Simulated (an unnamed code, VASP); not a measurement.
## BN in VASP and in the unnamed code

```
B N
1.0
     2.44280    0.00000    0.00000
    -1.22140    2.11552    0.00000
     0.00000    0.00000    5.93135
B N
2 2
Cartesian
  0.0000 1.4103 1.4828
  1.2214 0.7052 4.4485
  0.0000 1.4103 4.4485
  1.2214 0.7052 1.4828
```

Alike in both runs: task single point; functional LDA; k mesh 12 × 12 × 4; occupations gaussian, width 0.05 eV; no spin polarisation.

|  | VASP | unnamed code |
| --- | --- | --- |
| version | VASP 6.6.1 | unnamed code |
| potentials or method | VASP PAW LDA potentials, release 64 (B, N), cutoff 520 eV | scalar-relativistic, plane waves, PAW |
| valence electrons in the cell | 16 | 16 |

|  | VASP | unnamed code | unnamed code less VASP |
| --- | --- | --- | --- |
| gap on the k mesh at the Fermi level (eV) | 3.97 | 3.98 | +0.013 |
| least direct gap on the mesh (eV) | 4.30 | 4.31 | +0.012 |
| pressure (GPa) | 19.2 | 18.4 | -0.70 |
| traceless stress, the component that is largest in VASP (GPa) | -14.59 | -13.67 | +0.918 |

LDA's correlation is that of Perdew and Zunger in VASP and of Perdew and Wang (1992) in the unnamed code.

Run times:

|  | VASP | unnamed code |
| --- | --- | --- |
| wall time | not given | 1 s |
| run on | 1 core | 1 thread |
| processor | Intel Xeon 6975P-C (Granite Rapids) | Intel Xeon 6975P-C (Granite Rapids) |
| launch command | `mpirun -np 1 vasp_std > vasp.out` | `dft run input.yaml --threads 1 --pin off --max-ram 2048MiB --backend cpu --events-out ev --progress --plain --runs-dir out` |

Each time is that of a single run on a shared host, so it is rough. A run may also have computed things that aren't shown. The unnamed code was a development build.
